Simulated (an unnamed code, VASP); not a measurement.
**W2Se in VASP and in the unnamed code**

```xyz
3
Lattice="4.5007 0.0000 0.0000 -2.2504 3.8977 0.0000 0.0000 0.0000 2.8092" Properties=species:S:1:pos:R:3 pbc="T T T"
W     0.0000    2.5985    0.5318
W     2.2504    1.2992    2.2774
Se    0.0000    0.0000    0.0000
```

Change from the starting cell: species swapped into the TmCd2 type (P-3m1, No. 164).

Alike in both runs: functional PBE; k mesh 5 × 5 × 6; occupations gaussian, width 0.2 eV; no spin polarisation.

The unnamed code relaxed the structure, and its values are those at the end. VASP's run is a single point on that final structure, the one shown.

|  | VASP | unnamed code |
| --- | --- | --- |
| version | VASP 6.6.1 | unnamed code |
| potentials or method | VASP PAW PBE potentials, release 64 (W_sv, Se) | scalar-relativistic, plane waves, PAW |
| plane-wave cutoff (eV) | 500 | 420 |
| valence electrons in the cell | 34 | 44 |

VASP gave:

| Item | Value |
| --- | --- |
| gap on the k mesh at the Fermi level (eV) | none |
| pressure (GPa) | 0.7 |

Question: What did the unnamed code give for the same quantities?

Answer: gap on the k mesh at the Fermi level (eV): none; pressure (GPa): 0.3.

A gap of «none» marks a metal or a gap that the smearing closes. With one functional, cell and mesh, what is left measures potentials, basis and numerics. VASP's potentials hold 34 valence electrons a cell and the unnamed code's 44, so a difference there can come from the potentials and not from the codes.

The k mesh is coarse, so the values compare programs but aren't converged. Neither program's run includes spin-orbit coupling.

How long it took:

|  | VASP | unnamed code |
| --- | --- | --- |
| wall time | not given | 24 s |
| run on | 1 core | 1 thread |
| processor | Intel Xeon 8259CL | Intel Xeon at 2.7 GHz |
| launch command | `mpirun -np 1 vasp_std > vasp.out` | `dft run input.yaml --threads 1 --pin off --max-ram 2560MiB --backend cpu --events-out ev --progress --plain --runs-dir out` |

Each time is that of a single run on a shared host, so it is rough. The unnamed code's time covers its whole relaxation, of 9 steps. The unnamed code was a development build. These times show the scale of the cost.
